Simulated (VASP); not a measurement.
# Ge (Fd-3m) in VASP: settings compared, part 2 of 2

VASP 6.6.1. Earlier steps stand in the parts before.

### Step 4. Single point, HSE06

Contents of POSCAR:

```
Ge
1.0
    0.0000000000      2.8289100000      2.8289100000
    2.8289100000      0.0000000000      2.8289100000
    2.8289100000      2.8289100000      0.0000000000
Ge
2
Direct
    0.7500000000      0.7500000000      0.7500000000
    0.5000000000      0.5000000000      0.5000000000
```

Contents of INCAR.step1:

```
PREC = Accurate
ENCUT = 520
EDIFF = 1E-5
ISMEAR = -1
SIGMA = 0.05
LREAL = F
LASPH = T
NELM = 100
ALGO = Normal
ISIF = 2
LWAVE = T
LCHARG = F
NBANDS = 21
GGA = PE
```

Contents of INCAR.step2:

```
PREC = Accurate
ENCUT = 520
EDIFF = 1E-6
ISMEAR = -1
SIGMA = 0.05
LREAL = F
LASPH = T
NELM = 100
ALGO = Normal
ISIF = 2
LWAVE = F
LCHARG = F
GGA = PE
LHFCALC = T
HFSCREEN = 0.2079
PRECFOCK = Normal
NBANDS = 21
ISTART = 1
```

Contents of KPOINTS:

```
regular mesh
0
Gamma
  5 5 5
```

Potentials or basis: VASP PAW PBE potentials, release 64 (Ge_d).

On the command line:

```sh
$ cat potpaw_PBE.64/Ge_d/POTCAR > POTCAR
$ cp INCAR.step1 INCAR
$ mpirun -np 1 vasp_std > vasp.out
$ cp INCAR.step2 INCAR
$ mpirun -np 1 vasp_std > vasp.out
```

OUTCAR:

```text
PREC = Accurate
   ENCUT = 520
   EDIFF = 1E-6
   ISMEAR = -1
   LREAL = F
   LASPH = T
   NELM = 100
   ISIF = 2
   GGA = PE
   LHFCALC = T
   HFSCREEN = 0.2079
   PRECFOCK = Normal
   ISTART = 1

 ion  position               nearest neighbor table
   1  0.750  0.750  0.750-   2 2.45   2 2.45   2 2.45   2 2.45
   2  0.500  0.500  0.500-   1 2.45   1 2.45   1 2.45   1 2.45

  LATTYP: Found a face centered cubic cell.
 ALAT       =     5.6578200000

  Lattice vectors:

 A1 = (   0.0000000000,   2.8289100000,   2.8289100000)
 A2 = (   2.8289100000,   0.0000000000,   2.8289100000)
 A3 = (   2.8289100000,   2.8289100000,   0.0000000000)

Analysis of symmetry for initial positions (statically):
=====================================================================
 Subroutine PRICEL returns:
 Original cell was already a primitive cell.

 Routine SETGRP: Setting up the symmetry group for a
 face centered cubic supercell.
[... 155 lines left out ...]
  ---------------------------------------------------
  ext. energy  EPLUGINS =         0.00000000
  ---------------------------------------------------
  free energy    TOTEN  =       -10.60072203 eV

  energy without entropy =      -10.60071353  energy(sigma->0) =      -10.60071778

 E-fermi :   5.1134     XC(G=0):  -8.2227

 val. band max:        4.6801711458   @ k =   0.0000   0.0000   0.0000
 cond. band min:       5.5897541316   @ k =   0.0000   0.0000   0.0000
 fundamental gap:      0.9095829858
 Fermi energy:         5.1133938332

 k-point     1 :       0.0000    0.0000    0.0000
  band No.  band energies     occupation
      1     -23.2633      2.00000
      2     -23.2633      2.00000
      3     -23.2633      2.00000
      4     -23.2261      2.00000
      5     -23.2261      2.00000
      6     -23.0184      2.00000
[... 229 lines left out ...]
     20      16.2300      0.00000
     21      19.1463      0.00000

------------------------ aborting loop because EDIFF is reached ----------------------------------------

  FORCE on cell =-STRESS in cart. coord.  units (eV):
  Direction    XX          YY          ZZ          XY          YZ          ZX
  --------------------------------------------------------------------------------------
  -------------------------------------------------------------------------------------
  Total        0.2884420      0.2884420      0.2884420     -0.0000000      0.0000000     -0.0000000
  in kB       10.2066139     10.2066139     10.2066139     -0.0000000      0.0000000     -0.0000000
  external PRESSURE =      10.2066139 kB  Pullay stress =       0.0000000 kB

 VOLUME and BASIS-vectors are now :
 -----------------------------------------------------------------------------
  energy-cutoff  :      520.00
  volume of cell :       45.28
      direct lattice vectors                 reciprocal lattice vectors
     0.000000000  2.828910000  2.828910000    -0.176746521  0.176746521  0.176746521
     2.828910000  0.000000000  2.828910000     0.176746521 -0.176746521  0.176746521
     2.828910000  2.828910000  0.000000000     0.176746521  0.176746521 -0.176746521

 POSITION                                       TOTAL-FORCE (eV/Angst)
 -----------------------------------------------------------------------------------
      4.24336      4.24336      4.24336         0.000000      0.000000      0.000000
      2.82891      2.82891      2.82891        -0.000000     -0.000000     -0.000000
 -----------------------------------------------------------------------------------
    total drift:                                0.000000      0.000000     -0.000000

  FREE ENERGIE OF THE ION-ELECTRON SYSTEM (eV)
  ---------------------------------------------------
  free  energy   TOTEN  =       -10.6007220338 eV

  energy  without entropy=      -10.6007135255  energy(sigma->0) =      -10.60071778
```

OUTCAR.step1:

```text
PREC = Accurate
   ENCUT = 520
   EDIFF = 1E-5
   ISMEAR = -1
   LREAL = F
[... 447 lines left out ...]
      4.24336      4.24336      4.24336        -0.000000     -0.000000     -0.000000
      2.82891      2.82891      2.82891         0.000000      0.000000      0.000000
 -----------------------------------------------------------------------------------
    total drift:                                0.000000     -0.000000     -0.000000

  FREE ENERGIE OF THE ION-ELECTRON SYSTEM (eV)
  ---------------------------------------------------
  free  energy   TOTEN  =        -8.9086138562 eV

  energy  without entropy=       -8.9062448686  energy(sigma->0) =       -8.90742936
```

OSZICAR.step1:

```text
N       E                     dE             d eps       ncg     rms          rms(c)
DAV:   1     0.190709074119E+03    0.19071E+03   -0.14560E+04   474   0.366E+03
DAV:   2     0.191413633458E+02   -0.17157E+03   -0.16548E+03   420   0.592E+02
DAV:   3    -0.809923105741E+01   -0.27241E+02   -0.27025E+02   495   0.145E+02
DAV:   4    -0.898807393599E+01   -0.88884E+00   -0.88806E+00   470   0.309E+01
DAV:   5    -0.900163740253E+01   -0.13563E-01   -0.13563E-01   500   0.417E+00    0.326E+00
DAV:   6    -0.893857376391E+01    0.63064E-01   -0.22970E-02   485   0.143E+00    0.193E+00
DAV:   7    -0.890641368354E+01    0.32160E-01   -0.52322E-02   487   0.197E+00    0.152E-01
DAV:   8    -0.890835216414E+01   -0.19385E-02   -0.59961E-03   450   0.878E-01    0.461E-02
DAV:   9    -0.890860170089E+01   -0.24954E-03   -0.30317E-04   470   0.175E-01    0.147E-02
DAV:  10    -0.890861195790E+01   -0.10257E-04   -0.25387E-05   395   0.620E-02    0.674E-03
DAV:  11    -0.890861385616E+01   -0.18983E-05   -0.61800E-06   351   0.355E-02
   1 F= -.89086139E+01 E0= -.89074294E+01  d E =-.236899E-02
```

Wall time 22 min (1 thread of Intel Xeon 6975P-C (Granite Rapids), shared host); peak memory 0.27 GiB.

Results:

| Quantity | Value |
| --- | --- |
| Free energy | -10.6007 eV |
| Pressure | 1.0 GPa |
| Band gap on the k mesh | 0.91 eV |

Caveat: the PAW data sets were made with another functional, which shifts forces and pressure a little; an odd mesh through Γ misses points on the zone boundary, where band edges can lie.

### Step 5. Single point, PBE0

POSCAR is that of step 4.

Contents of INCAR.step1:

```
SYSTEM = Ge
  ALGO = Normal
  EDIFF = 1E-5
  ENCUT = 520
  GGA = PE
  ISIF = 2
  ISMEAR = -1
  LASPH = .True.
  LCHARG = .False.
  LREAL = .False.
  LWAVE = .True.
  NBANDS = 21
  NELM = 60
  PREC = Accurate
  SIGMA = 0.05
```

Contents of INCAR.step2:

```
SYSTEM = Ge
  AEXX = 0.25
  ALGO = Normal
  EDIFF = 1E-7
  ENCUT = 520
  GGA = PE
  ISIF = 2
  ISMEAR = -1
  ISTART = 1
  LASPH = .True.
  LCHARG = .False.
  LHFCALC = .True.
  LREAL = .False.
  LWAVE = .False.
  NBANDS = 21
  NELM = 60
  PREC = Accurate
  PRECFOCK = Normal
  SIGMA = 0.05
```

Contents of KPOINTS:

```
k-points
0
Gamma
  5 5 5
  0 0 0
```

On the command line:

```sh
$ cat potpaw_PBE.64/Ge_d/POTCAR > POTCAR
$ cp INCAR.step1 INCAR
$ mpirun -np 1 vasp_std > vasp.out
$ cp INCAR.step2 INCAR
$ mpirun -np 1 vasp_std > vasp.out
```

Run time: 26 min. Hardware: 1 thread of Intel Xeon 6975P-C (Granite Rapids), shared host; peak memory 0.18 GiB.

It converged, with:

* Free energy: -11.6144 eV
* Pressure: 0.7 GPa
* Band gap on the k mesh: 1.56 eV

Levels at points of the mesh, in eV from the valence-band top:
```tsv
k point	band 12	band 13	band 14	band 15	band 16	band 17
(0.00, 0.00, 0.00)	0.00	0.00	0.00	1.56	3.92	3.92
```

Caveat: the PAW data sets were made with another functional, which shifts forces and pressure a little; an odd mesh through Γ misses points on the zone boundary, where band edges can lie.

### Step 6. The runs side by side

```csv
level,spin,k mesh,screening parameter,gap on the mesh (eV),pressure (GPa)
PBE0,"non-collinear, zero start, SOC",4 × 4 × 4,-,-,0.8
PBE0,off,5 × 5 × 5,-,1.56,0.7
HSE06,off,5 × 5 × 5,0.2079 1/Å,0.91,1.0
```

Alike in all rows: task single point; potentials or basis VASP PAW PBE potentials, release 64 (Ge_d); cell as given; cutoff (eV) 520; smearing fermi-dirac 0.05 eV.

Caveats: some runs use coarse meshes; the PAW data sets were made with another functional, which shifts forces and pressure a little; an odd mesh through Γ misses points on the zone boundary, where band edges can lie (at least some runs).

Absolute energies hang on the potentials; compare differences alone.

### Step 7. Against experiment

Step 3. Against the measured gap of Ge, 0.744 eV (indirect; 0 K; “Temperature-dependent photoluminescence in Ge: experiment and theory”, 2020, arxiv:2003.00143), the calculated 1.56 eV is off by +0.82 eV. 3 values of this kind are on record (0.666 to 0.807 eV); this one was drawn at random among those near their median. Spin-orbit coupling on Ge is left out. The value is that of PBE0 on a finite k mesh, which can miss the band edges, without temperature or zero-point motion.

Step 5. Measured gap of Ge: 0.744 eV (indirect; 0 K; “Temperature-dependent photoluminescence in Ge: experiment and theory”, 2020, arxiv:2003.00143). This calculation gives 1.56 eV (+0.82 eV). 3 values of this kind are on record (0.666 to 0.807 eV); this one was drawn at random among those near their median. Spin-orbit coupling on Ge is left out. The value is that of PBE0 on a finite k mesh, which can miss the band edges, without temperature or zero-point motion.
